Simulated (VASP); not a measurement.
A run of VASP 6.6.1:

Contents of INCAR:

```
PREC = Accurate
ENCUT = 520
EDIFF = 1E-6
ISMEAR = 0
SIGMA = 0.15
LREAL = False
LASPH = True
NELM = 60
ALGO = Fast
ISIF = 2
LWAVE = False
LCHARG = False
GGA = PS
NBANDS = 39
```

Contents of KPOINTS:

```
Automatic mesh
0
Gamma
  12 12 12
```

POSCAR

```
TiCo2
1.0
    0.0000000000      3.1452655868      3.5384237852
    3.1452655868      0.0000000000      3.5384237852
    3.1452655868      3.1452655868      0.0000000000
Ti Co
2 4
Direct
    0.5000000000      0.5000000000      0.5000000000
    0.7500000000      0.7500000000      0.7500000000
    0.1250000000      0.1250000000      0.1250000000
    0.6250000000      0.1250000000      0.1250000000
    0.1250000000      0.1250000000      0.6250000000
    0.1250000000      0.6250000000      0.1250000000
```

Potentials or basis: VASP PAW PBE potentials, release 64 (Ti_sv, Co).

Command:

```console
$ cat potpaw_PBE.64/Ti_sv/POTCAR potpaw_PBE.64/Co/POTCAR > POTCAR
$ mpirun -np 1 vasp_std > vasp.out
```

Hardware: 1 thread of Intel(R) Xeon(R) 6975P-C (Granite Rapids), on a shared host.

Task: Estimate the wall time of this run.

Result: It took 8.7 min on 1 thread of Intel(R) Xeon(R) 6975P-C (Granite Rapids), on a shared host, peak memory 0.47 GiB. Counts: scf iterations 31, k points 163.
